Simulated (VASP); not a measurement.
A run of VASP 6.6.1 is set up as follows.

The input INCAR:

```
SYSTEM = ZnCdO2
PREC = Accurate ; ENCUT = 600
EDIFF = 1E-6 ; ISMEAR = -1
SIGMA = 0.02 ; LREAL = .FALSE.
LASPH = .TRUE. ; NELM = 120
ALGO = Normal ; ISIF = 2
LWAVE = .FALSE. ; LCHARG = .FALSE.
GGA = CA ; NBANDS = 26
GGA_COMPAT = .FALSE.
```

Contents of KPOINTS:

```
Automatic mesh
0
G
  6 6 4
  0 0 0
```

The input POSCAR:

```
ZnCdO2
1.0
    3.2014430188      0.0000000000      0.0000000000
    0.0000000000      3.2014430188      0.0000000000
    0.0000000000      0.0000000000      4.5150801522
Cd O Zn
1 2 1
Direct
    0.0000000000      0.0000000000      0.0000000000
    0.0000000000      0.0000000000      0.5000000000
    0.5000000000      0.5000000000      0.0000000000
    0.5000000000      0.5000000000      0.5000000000
```

Potentials or basis: VASP PAW LDA potentials, release 64 (Cd, O, Zn).

Command:

```console
$ cat potpaw_LDA.64/Cd/POTCAR potpaw_LDA.64/O/POTCAR potpaw_LDA.64/Zn/POTCAR > POTCAR
$ mpirun -np 1 vasp_std > vasp.out
```

(1) Estimate the band gap on the k mesh.

(2) Predict the pressure.

Answers

(1) zero (bands 18 and 19 overlap by 0.60 eV).

(2) -5.3 GPa.

Caveat: the cell stands under tension; semilocal functionals underestimate gaps, and a narrow one can read as zero.

Timing: the LDA single point behind this (4 atoms in its input) took 25 s of wall time on one MPI rank of Intel Xeon 8481C. The host was shared with other jobs, which can slow a run.
